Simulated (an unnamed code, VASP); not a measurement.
## One calculation of Sn2TeO3, two programs

```
Sn Te O
1.0
     3.93766    0.00000    0.00000
     0.00000    3.93766    0.00000
     0.00000    0.00000    8.43274
Sn Te O
2 1 3
Direct
  0.50000 0.50000 0.50000
  0.50000 0.50000 0.00000
  0.00000 0.00000 0.50000
  0.00000 0.00000 0.73996
  0.00000 0.00000 0.26004
  0.00000 0.00000 0.00000
```

Alike in both runs: functional PBE; k mesh 3 × 3 × 2; occupations gaussian, width 0.15 eV; no spin polarisation.

The unnamed code relaxed the structure, and its values are those at the end. VASP's run is a single point on that final structure, the one shown.

```csv
,VASP,unnamed code
version,VASP 6.6.1,unnamed code
potentials or method,"VASP PAW PBE potentials, release 64 (Sn_d, Te, O)","scalar-relativistic, plane waves, PAW"
plane-wave cutoff (eV),600,420
valence electrons in the cell,52,62
```

The unnamed code gave:

| Property | Result |
| --- | --- |
| gap on the k mesh at the Fermi level (eV) | none |
| pressure (GPa) | 0.2 |
| rms of the force components (eV/Å) | 0.014 |

**Question.** Estimate VASP's values.

**Answer.** gap on the k mesh at the Fermi level (eV): none; pressure (GPa): 0.1; rms of the force components (eV/Å): 0.003.

A gap of «none» marks a metal or a gap that the smearing closes. With one functional, cell and mesh, what is left measures potentials, basis and numerics. VASP's potentials hold 52 valence electrons a cell and the unnamed code's 62, so a difference there can come from the potentials and not from the codes.

The k mesh is coarse, so the values compare programs but aren't converged. Spin-orbit coupling is off throughout.

Time and hardware:

|  | unnamed code | VASP |
| --- | --- | --- |
| wall time | 30 s | not given |
| run on | 1 thread | 1 core |
| processor | Arm Neoverse V1 | Intel Xeon Platinum 8259CL (Skylake/Cascade Lake) |
| launch command | `dft run input.yaml --threads 1 --pin off --max-ram 2560MiB --backend cpu --events-out ev --progress --plain --runs-dir out` | `mpirun -np 1 vasp_std > vasp.out` |

Each time is that of a single run on a host shared with other jobs, which can slow it. The unnamed code's time covers its whole relaxation, of 12 steps. The unnamed code was a development build.
